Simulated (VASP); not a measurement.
A run of VASP 6.6.1:

File POSCAR:

```
CsHgBr3
1.0
    5.7114942900      0.0000000000      0.0000000000
    0.0000000000      5.7114942900      0.0000000000
    0.0000000000      0.0000000000      5.7114942900
Cs Hg Br
1 1 3
Direct
    0.0000000000      0.0000000000      0.0000000000
    0.5000000000      0.5000000000      0.5000000000
    0.0000000000      0.5000000000      0.5000000000
    0.5000000000      0.0000000000      0.5000000000
    0.5000000000      0.5000000000      0.0000000000
```

Contents of INCAR.step1:

```
ALGO = Normal ; EDIFF = 1E-4
ENCUT = 520 ; GGA = PE
ISMEAR = -1 ; LASPH = T
LCHARG = F ; LREAL = F
LWAVE = T ; NBANDS = 29
NELM = 80 ; PREC = Accurate
SIGMA = 0.1
```

The input INCAR.step2:

```
ALGO = Normal ; EDIFF = 1E-6
ENCUT = 520 ; ISIF = 2
ISMEAR = -1 ; ISTART = 1
LASPH = T ; LCHARG = T
LELF = T ; LMIXTAU = T
LREAL = F ; LVHAR = T
LWAVE = F ; METAGGA = R2SCAN
NBANDS = 29 ; NELM = 80
PREC = Accurate ; SIGMA = 0.1
```

KPOINTS

```
k-points
0
Gamma
  6 6 6
```

Potentials or basis: VASP PAW PBE potentials, release 64 (Cs_sv, Hg, Br).

Launch:

```sh
$ cat potpaw_PBE.64/Cs_sv/POTCAR potpaw_PBE.64/Hg/POTCAR potpaw_PBE.64/Br/POTCAR > POTCAR
$ cp INCAR.step1 INCAR
$ mpirun -np 1 vasp_std > vasp.out
$ cp INCAR.step2 INCAR
$ mpirun -np 1 vasp_std > vasp.out
```

Hardware: 1 thread of Intel(R) Xeon(R) Processor (Emerald Rapids) (shared host).

Task: Estimate the wall time of this run.

Result: Wall time 4.9 min on 1 thread of Intel(R) Xeon(R) Processor (Emerald Rapids), on a shared host, peak memory 0.35 GiB. Counts: k points 20.
